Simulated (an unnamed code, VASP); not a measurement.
## Two plane-wave programs on MgSe

INCAR

```
SYSTEM = MgSe
PREC = Accurate ; ENCUT = 600
EDIFF = 1E-6 ; ISMEAR = 0
SIGMA = 0.1 ; LREAL = .False.
LASPH = .True. ; NELM = 120
ALGO = Normal ; ISIF = 2
LWAVE = .False. ; LCHARG = .False.
NBANDS = 11 ; GGA_COMPAT = .False.
```

File KPOINTS:

```
regular mesh
0
Gamma
  6 6 6
  0 0 0
```

File POSCAR:

```
MgSe
1.0
    0.0000000000      2.7250000000      2.7250000000
    2.7250000000      0.0000000000      2.7250000000
    2.7250000000      2.7250000000      0.0000000000
Mg Se
1 1
Direct
    0.0000000000      0.0000000000      0.0000000000
    0.5000000000      0.5000000000      0.5000000000
```

Input for the unnamed code:

```yaml
crystal:
  lattice:
    - [0.0, 2.725, 2.725]
    - [2.725, 0.0, 2.725]
    - [2.725, 2.725, 0.0]
  atoms:
    - { symbol: Mg, position: [0.0, 0.0, 0.0] }
    - { symbol: Se, position: [0.5, 0.5, 0.5] }
basis:
  ecutwfc: 420
kpoints:
  mp_grid: { grid: [6, 6, 6] }
hamiltonian:
  xc: lda
  pseudopotentials: { kind: paw, paw: { folder: soft_1 } }
scf:
  occupations: { method: gaussian, width: 0.1 }
output:
  forces: true
  stress: true
  eigenvalues: true
```

Alike in both runs: task single point; functional LDA; k mesh 6 × 6 × 6; occupations gaussian, width 0.1 eV; no spin polarisation.

```csv
,VASP,unnamed code
version,VASP 6.6.1,unnamed code
potentials or method,"VASP PAW LDA potentials, release 64 (Mg, Se), cutoff 600 eV","scalar-relativistic, plane waves, PAW"
valence electrons in the cell,8,26
```

|  | VASP | unnamed code | unnamed code less VASP |
| --- | --- | --- | --- |
| gap on the k mesh at the Fermi level (eV) | 1.65 | 1.66 | +0.015 |
| least direct gap on the mesh (eV) | 2.40 | 2.38 | -0.020 |
| pressure (GPa) | -2.4 | -2.1 | +0.31 |

LDA's correlation is that of Perdew and Zunger in VASP and of Perdew and Wang (1992) in the unnamed code. VASP's potentials hold 8 valence electrons a cell and the unnamed code's 26, so a difference there can come from the potentials and not from the codes.

How long it took:

|  | unnamed code | VASP |
| --- | --- | --- |
| wall time | 0.44 s | not given |
| run on | 4 threads | 1 core |
| processor | Arm Neoverse V2 | AMD EPYC 9R45 (Zen 5) |
| launch command | `dft run input.yaml --threads 4 --pin off --max-ram 12288MiB --backend cpu --events-out ev --progress --plain --runs-dir out` | `mpirun -np 1 vasp_std > vasp.out` |

Each run was timed once on a host shared with other jobs, which can slow it. A run may also have computed things that aren't shown. The unnamed code was a development build.
